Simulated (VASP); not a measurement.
# TaTe in VASP: notebook

The runs below take TaTe through single point, relaxation of cell and atoms, with PBE, PBE+U.

All numbers are computed with VASP 6.6.1; they aren't measurements. Logs are shortened: lines on timing, memory, paths and dates and some standing lists are left out, and cuts for length are marked.

**1. The cell of the first run**

It takes space group P4/nmm (No. 129, tetragonal). Conventional cell: a = 4.830 Å, b = 4.830 Å, c = 3.431 Å, α = 90.00°, β = 90.00°, γ = 90.00°. Ta (site symmetry 4mm) has 8 Te at 2.93 to 3.00 Å and 6 Ta at 3.42 to 3.43 Å within 3.9 Å. Within 3.9 Å of Te (site symmetry -4m2) lie 8 Ta at 2.93 to 3.00 Å and 6 Te at 3.42 to 3.43 Å.

**2. Single point, PBE**

File INCAR:

```
SYSTEM = TaTe
PREC = Accurate
ENCUT = 500
EDIFF = 1E-6
ISMEAR = 0
SIGMA = 0.1
LREAL = .FALSE.
LASPH = .TRUE.
NELM = 120
ALGO = Normal
ISIF = 2
LWAVE = .FALSE.
LCHARG = .TRUE.
GGA = PE
LELF = .TRUE.
LVHAR = .TRUE.
NBANDS = 25
GGA_COMPAT = .FALSE.
```

File KPOINTS:

```
Automatic mesh
0
G
  4 4 4
  0 0 0
```

File POSCAR:

```
TaTe
1.0
    4.8296795196      0.0000000000      0.0000000000
    0.0000000000      4.8296795196      0.0000000000
    0.0000000000      0.0000000000      3.4311701877
Ta Te
2 2
Direct
    0.0000000000      0.5000000000      0.5168308391
    0.5000000000      0.0000000000      0.4831691609
    0.0000000000      0.0000000000      0.0000000000
    0.5000000000      0.5000000000      0.0000000000
```

Potentials or basis: VASP PAW PBE potentials, release 64 (Ta_pv, Te).

Command:

```bash
cat potpaw_PBE.64/Ta_pv/POTCAR potpaw_PBE.64/Te/POTCAR > POTCAR
mpirun -np 1 vasp_std > vasp.out
```

OUTCAR:

```text
SYSTEM = TaTe
   PREC = Accurate
   ENCUT = 500
   EDIFF = 1E-6
   ISMEAR = 0
   LREAL = .FALSE.
   LASPH = .TRUE.
   NELM = 120
   ISIF = 2
   GGA = PE

 ion  position               nearest neighbor table
   1  0.000  0.500  0.517-   3 2.93   4 2.93   3 2.93   4 2.93   3 3.00   3 3.00   4 3.00   4 3.00
                             2 3.42   2 3.42   2 3.42   2 3.42
   2  0.500  0.000  0.483-   3 2.93   4 2.93   4 2.93   3 2.93   4 3.00   3 3.00   3 3.00   4 3.00
                             1 3.42   1 3.42   1 3.42   1 3.42
   3  0.000  0.000  0.000-   1 2.93   2 2.93   1 2.93   2 2.93   1 3.00   1 3.00   2 3.00   2 3.00
                             4 3.42   4 3.42   4 3.42   4 3.42
   4  0.500  0.500  0.000-   1 2.93   2 2.93   2 2.93   1 2.93   1 3.00   2 3.00   1 3.00   2 3.00
                             3 3.42   3 3.42   3 3.42   3 3.42

  LATTYP: Found a simple tetragonal cell.
 ALAT       =     4.8296795196
 C/A-ratio  =     0.7104343412

  Lattice vectors:

 A1 = (   4.8296795196,   0.0000000000,   0.0000000000)
 A2 = (   0.0000000000,   4.8296795196,   0.0000000000)
 A3 = (   0.0000000000,   0.0000000000,   3.4311701877)

Analysis of symmetry for initial positions (statically):
=====================================================================
 Subroutine PRICEL returns:
 Original cell was already a primitive cell.

 Routine SETGRP: Setting up the symmetry group for a
 simple tetragonal supercell.

 Subroutine GETGRP returns: Found 16 space group operations
 (whereof  8 operations were pure point group operations)
 out of a pool of 16 trial point group operations.

The static configuration has the point symmetry D_2d.
 The point group associated with its full space group is D_4h.

Analysis of symmetry for dynamics (positions and initial velocities):
=====================================================================
 Subroutine PRICEL returns:
 Original cell was already a primitive cell.

 Routine SETGRP: Setting up the symmetry group for a
 simple tetragonal supercell.

 Subroutine GETGRP returns: Found 16 space group operations
 (whereof  8 operations were pure point group operations)
 out of a pool of 16 trial point group operations.

The dynamic configuration has the point symmetry D_2d.
 The point group associated with its full space group is D_4h.

 Subroutine INISYM returns: Found 16 space group operations
 (whereof  8 operations are pure point group operations),
 and found     1 'primitive' translations

----------------------------------------------------------------------------------------

                                     Primitive cell

  volume of cell :      80.0348

  direct lattice vectors                    reciprocal lattice vectors
     4.829679520  0.000000000  0.000000000     0.207053076  0.000000000  0.000000000
     0.000000000  4.829679520  0.000000000     0.000000000  0.207053076  0.000000000
     0.000000000  0.000000000  3.431170188     0.000000000  0.000000000  0.291445759

  length of vectors
     4.829679520  4.829679520  3.431170188     0.207053076  0.207053076  0.291445759

  position of ions in fractional coordinates (direct lattice)
     0.000000000  0.500000000  0.516830839
     0.500000000  0.000000000  0.483169161
     0.000000000  0.000000000  0.000000000
     0.500000000  0.500000000  0.000000000

  ion indices of the primitive-cell ions
   primitive index   ion index
                 1           1
                 2           2
                 3           3
                 4           4

----------------------------------------------------------------------------------------

 KPOINTS: Automatic mesh

Automatic generation of k-mesh.
 Grid dimensions read from file:
 generate k-points for:    4    4    4

 Generating k-lattice:

  Cartesian coordinates                     Fractional coordinates (reciprocal lattice)
     0.051763269  0.000000000  0.000000000     0.250000000  0.000000000  0.000000000
     0.000000000  0.051763269  0.000000000     0.000000000  0.250000000  0.000000000
     0.000000000  0.000000000  0.072861440     0.000000000  0.000000000  0.250000000

  Length of vectors
     0.051763269  0.051763269  0.072861440

  Shift w.r.t. Gamma in fractional coordinates (k-lattice)
     0.000000000  0.000000000  0.000000000

 Subroutine IBZKPT returns following result:
 ===========================================

 Found     18 irreducible k-points:

 Following reciprocal coordinates:
            Coordinates               Weight
  0.000000  0.000000  0.000000      1.000000
  0.250000  0.000000  0.000000      4.000000
  0.500000  0.000000  0.000000      2.000000
  0.250000  0.250000  0.000000      4.000000
  0.500000  0.250000  0.000000      4.000000
  0.500000  0.500000  0.000000      1.000000
[... 10 lines left out ...]
  0.500000  0.250000  0.500000      4.000000
  0.500000  0.500000  0.500000      1.000000
   k-points           NKPTS =     18   k-points in BZ     NKDIM =     18   number of bands    NBANDS=     25
   number of dos      NEDOS =    301   number of ions     NIONS =      4
   total plane-waves  NPLWV =  36288
   dimension x,y,z NGX =    36 NGY =   36 NGZ =   28
   dimension x,y,z NGXF=    72 NGYF=   72 NGZF=   56
   ions per type =               2   2
   NGX,Y,Z   is equivalent  to a cutoff of  12.39, 12.39, 13.57 a.u.
   NGXF,Y,Z  is equivalent  to a cutoff of  24.78, 24.78, 27.13 a.u.
 SYSTEM =  TaTe
   PREC   = accura    normal or accurate (medium, high low for compatibility)
   ISTART =      0    job   : 0-new  1-cont  2-samecut
   ICHARG =      2    charge: 1-file 2-atom 10-const
   ISPIN  =      1    spin polarized calculation?
   LNONCOLLINEAR =      F non collinear calculations
   LSORBIT =      F    spin-orbit coupling
   LASPH  =      T    aspherical Exc in radial PAW
   ENCUT  =  500.0 eV  36.75 Ry    6.06 a.u.   8.81  8.81  6.26*2*pi/ulx,y,z
   NELM   =    120;   NELMIN=  2; NELMDL= -5     # of ELM steps
   EDIFF  = 0.1E-05   stopping-criterion for ELM
   LREAL  =      F    real-space projection
   EDIFFG = 0.1E-04   stopping-criterion for IOM
   NSW    =      0    number of steps for IOM
   IBRION =     -1    ionic relax: 0-MD 1-quasi-New 2-CG
   NFREE  =      0    steps in history (QN), initial steepest desc. (CG)
   ISIF   =      2    stress and relaxation
   ISYM   =      2    0-nonsym 1-usesym 2-fastsym
   POTIM  = 0.5000    time-step for ionic-motion
   TEBEG  =    0.0;   TEEND  =   0.0 temperature during run
   PSTRESS=    0.0 pullay stress
   NELECT =      34.0000    total number of electrons
   NUPDOWN=      -1.0000    fix difference up-down
   EMIN   =  10.00;   EMAX   =-10.00  energy-range for DOS
   EFERMI =   0.00;   METHOD = LEGACY
   ISMEAR =     0;   SIGMA  =   0.10  broadening in eV -4-tet -1-fermi 0-gaus
   EFERMI_NEDOS =   21; number of points for ismear=-14 and -15
   IALGO  =     38    algorithm
   IMIX   =      4    mixing-type and parameters
     AMIX     =   0.40;   BMIX     =  1.00
     AMIX_MAG =   1.60;   BMIX_MAG =  1.00
  volume/ion in A,a.u.               =      20.01       135.03
  Fermi-wavevector in a.u.,A,eV,Ry     =   1.230670  2.325629 20.606675  1.514548
  Thomas-Fermi vector in A             =   2.365509
   LORBIT       =      0    0 simple, 1 ext, 2 COOP (PROOUT), +10 PAW based schemes
   GGA     = PE    functional components
   LHFCALC =     F    Hartree Fock is set to
   AEXX    =    0.0000 exact exchange contribution
   IVDW    =     0    specifies the selected vdW correction
   LEPSILON=     F    determine dielectric tensor
   LRPA    =     F    only Hartree local field effects (RPA)
 non-spin polarized calculation
 Gauss-broadening in eV      SIGMA  =   0.10
  energy-cutoff  :      500.00
  volume of cell :       80.03
 maximum number of plane-waves:      2084
 NGX is ok and might be reduce to    36

 number of electron      34.0000002 magnetization

 Free energy of the ion-electron system (eV)
  ---------------------------------------------------
  ext. energy  EPLUGINS =         0.00000000
  ---------------------------------------------------
  free energy    TOTEN  =       -29.14272880 eV

  energy without entropy =      -29.11952205  energy(sigma->0) =      -29.13112543

 E-fermi :   9.7286     XC(G=0): -11.8978

 val. band max:        9.7175245687   @ k =   0.2500   0.0000   0.0000
 cond. band min:       9.7994142138   @ k =   0.2500   0.0000   0.2500
 fundamental gap:      0.0818896450
 Fermi energy:         9.7285855649

 k-point     1 :       0.0000    0.0000    0.0000
  band No.  band energies     occupation
      1     -25.3591      2.00000
      2     -25.3591      2.00000
      3     -25.2392      2.00000
      4     -25.2271      2.00000
      5     -25.2271      2.00000
      6     -25.2122      2.00000
[... 17 lines left out ...]
     24      11.7780      0.00000
     25      12.8456      0.00000

 k-point     2 :       0.2500    0.0000    0.0000
  band No.  band energies     occupation
      1     -25.3423      2.00000
      2     -25.3399      2.00000
      3     -25.2491      2.00000
      4     -25.2465      2.00000
      5     -25.2346      2.00000
      6     -25.2155      2.00000
[... 17 lines left out ...]
     24      12.2386      0.00000
     25      13.1388      0.00000

 k-point     3 :       0.5000    0.0000    0.0000
  band No.  band energies     occupation
      1     -25.2982      2.00000
      2     -25.2982      2.00000
      3     -25.2933      2.00000
      4     -25.2933      2.00000
      5     -25.2244      2.00000
      6     -25.2244      2.00000
[... 17 lines left out ...]
     24      13.3666      0.00000
     25      15.1996      0.00000

 k-point     4 :       0.2500    0.2500    0.0000
  band No.  band energies     occupation
      1     -25.3710      2.00000
      2     -25.3056      2.00000
      3     -25.2858      2.00000
      4     -25.2312      2.00000
      5     -25.2191      2.00000
      6     -25.2178      2.00000
[... 17 lines left out ...]
     24      12.9848      0.00000
     25      13.2397      0.00000

 k-point     5 :       0.5000    0.2500    0.0000
  band No.  band energies     occupation
      1     -25.3570      2.00000
      2     -25.3570      2.00000
      3     -25.2358      2.00000
      4     -25.2358      2.00000
      5     -25.2238      2.00000
      6     -25.2238      2.00000
[... 17 lines left out ...]
     24      13.8476      0.00000
     25      14.9438      0.00000

 k-point     6 :       0.5000    0.5000    0.0000
  band No.  band energies     occupation
      1     -25.3828      2.00000
      2     -25.3828      2.00000
      3     -25.2234      2.00000
      4     -25.2234      2.00000
      5     -25.2112      2.00000
      6     -25.2112      2.00000
[... 17 lines left out ...]
     24      14.7890      0.00000
     25      14.9280      0.00000
[... 225 lines left out ...]
 k-point    15 :       0.5000    0.0000    0.5000
  band No.  band energies     occupation
      1     -25.3662      2.00000
      2     -25.3662      2.00000
      3     -25.2806      2.00000
      4     -25.2806      2.00000
      5     -25.2751      2.00000
      6     -25.2751      2.00000
[... 17 lines left out ...]
     24      14.3191      0.00000
     25      14.7722      0.00000

 k-point    16 :       0.2500    0.2500    0.5000
  band No.  band energies     occupation
      1     -25.3774      2.00000
      2     -25.3547      2.00000
      3     -25.3488      2.00000
      4     -25.2862      2.00000
      5     -25.2695      2.00000
      6     -25.2062      2.00000
[... 17 lines left out ...]
     24      13.1819      0.00000
     25      13.2909      0.00000

 k-point    17 :       0.5000    0.2500    0.5000
  band No.  band energies     occupation
      1     -25.3659      2.00000
      2     -25.3659      2.00000
      3     -25.3352      2.00000
      4     -25.3352      2.00000
      5     -25.2227      2.00000
      6     -25.2227      2.00000
[... 17 lines left out ...]
     24      13.1867      0.00000
     25      13.4482      0.00000

 k-point    18 :       0.5000    0.5000    0.5000
  band No.  band energies     occupation
      1     -25.3655      2.00000
      2     -25.3655      2.00000
      3     -25.3598      2.00000
      4     -25.3598      2.00000
      5     -25.2006      2.00000
      6     -25.2006      2.00000
[... 17 lines left out ...]
     24      12.8117      0.00000
     25      13.2185      0.00000

------------------------ aborting loop because EDIFF is reached ----------------------------------------

  FORCE on cell =-STRESS in cart. coord.  units (eV):
  Direction    XX          YY          ZZ          XY          YZ          ZX
  --------------------------------------------------------------------------------------
  -------------------------------------------------------------------------------------
  Total        0.0931418      0.0931418     -0.0955070      0.0000000      0.0000000      0.0000000
  in kB        1.8645592      1.8645592     -1.9119085      0.0000000      0.0000000      0.0000000
  external PRESSURE =       0.6057366 kB  Pullay stress =       0.0000000 kB

 VOLUME and BASIS-vectors are now :
 -----------------------------------------------------------------------------
  energy-cutoff  :      500.00
  volume of cell :       80.03
      direct lattice vectors                 reciprocal lattice vectors
     4.829679520  0.000000000  0.000000000     0.207053076  0.000000000  0.000000000
     0.000000000  4.829679520  0.000000000     0.000000000  0.207053076  0.000000000
     0.000000000  0.000000000  3.431170188     0.000000000  0.000000000  0.291445759

 POSITION                                       TOTAL-FORCE (eV/Angst)
 -----------------------------------------------------------------------------------
      0.00000      2.41484      1.77333        -0.000000     -0.000000     -0.002704
      2.41484      0.00000      1.65784        -0.000000     -0.000000      0.002704
      0.00000      0.00000      0.00000         0.000000     -0.000000      0.000000
      2.41484      2.41484      0.00000        -0.000000      0.000000      0.000000
 -----------------------------------------------------------------------------------
    total drift:                                0.000000     -0.000000      0.000000

  FREE ENERGIE OF THE ION-ELECTRON SYSTEM (eV)
  ---------------------------------------------------
  free  energy   TOTEN  =       -29.1427288003 eV

  energy  without entropy=      -29.1195220506  energy(sigma->0) =      -29.13112543
```

Run time: 30 s. Hardware: 1 thread of Intel Xeon (Emerald Rapids), shared host; peak memory 0.19 GiB.

What came out:

| Property | Result |
| --- | --- |
| Free energy | -29.1427 eV |
| Pressure | 0.1 GPa |
| Band gap on the k mesh | zero (bands 17 and 18 overlap by 2.43 eV) |

Forces in eV/Å, atoms in the order of the input:
```
Ta   0.000  0.000 -0.003
Ta   0.000  0.000  0.003
Te   0.000  0.000  0.000
Te   0.000  0.000  0.000
```

Stress tensor (GPa, compression positive):
```
 0.19  0.00  0.00
 0.00  0.19  0.00
 0.00  0.00 -0.19
```

Levels at points of the mesh, in eV from the Fermi level:
```tsv
k point	band 14	band 15	band 16	band 17	band 18	band 19	band 20	band 21
(0.00, 0.00, 0.00)	-1.54	-1.46	-1.46	-0.28	-0.28	0.34	1.36	1.36
(0.50, 0.00, 0.00)	-2.25	-1.52	-1.52	0.38	0.38	1.23	1.23	1.28
(0.50, 0.50, 0.00)	-2.94	-1.98	-1.98	1.51	1.51	2.70	2.70	4.43
(0.00, 0.00, 0.50)	-2.96	-1.99	1.48	1.49	1.49	1.61	2.66	3.14
(0.50, 0.00, 0.50)	-3.18	-1.02	-1.02	-0.92	-0.92	0.42	0.42	3.01
(0.50, 0.50, 0.50)	-3.41	-0.34	-0.34	-0.25	-0.25	0.57	0.57	1.46
```

Caveat: the k points lie up to 0.46 Å⁻¹ apart, too coarse for converged energies and pressures of a metal; spin-orbit coupling is left out, which moves the levels of the heavy elements.

(Continued in part 2 of 2.)

The gap in the log of VASP goes by the Fermi energy; the results here count the filled bands.